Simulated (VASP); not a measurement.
A run of VASP 6.6.1:

Contents of INCAR:

```
ALGO = Normal ; EDIFF = 1E-6
ENCUT = 600 ; GGA = PS
GGA_COMPAT = F ; ISIF = 2
ISMEAR = -1 ; LASPH = T
LCHARG = F ; LREAL = F
LWAVE = F ; NBANDS = 9
NELM = 120 ; PREC = Accurate
SIGMA = 0.05
```

KPOINTS

```
k-points
0
Gamma
  12 12 7
```

Contents of POSCAR:

```
Mg
1.0
    3.2093000000      0.0000000000      0.0000000000
   -1.6046500000      2.7793353284      0.0000000000
    0.0000000000      0.0000000000      5.2103000000
Mg
2
Direct
    0.3333333333      0.6666666667      0.2500000000
    0.6666666667      0.3333333333      0.7500000000
```

Potentials or basis: VASP PAW PBE potentials, release 64 (Mg).

Command:

```console
$ cat potpaw_PBE.64/Mg/POTCAR > POTCAR
$ mpirun -np 1 vasp_std > vasp.out
```

Hardware: 1 thread of Intel Xeon 8481C, on a shared host.

**Question.** Estimate the wall time of this run.

**Answer.** Run time: 26 s on 1 thread of Intel Xeon 8481C, with other jobs on the host, peak memory 0.19 GiB. Counts: scf iterations 9, k points 76.
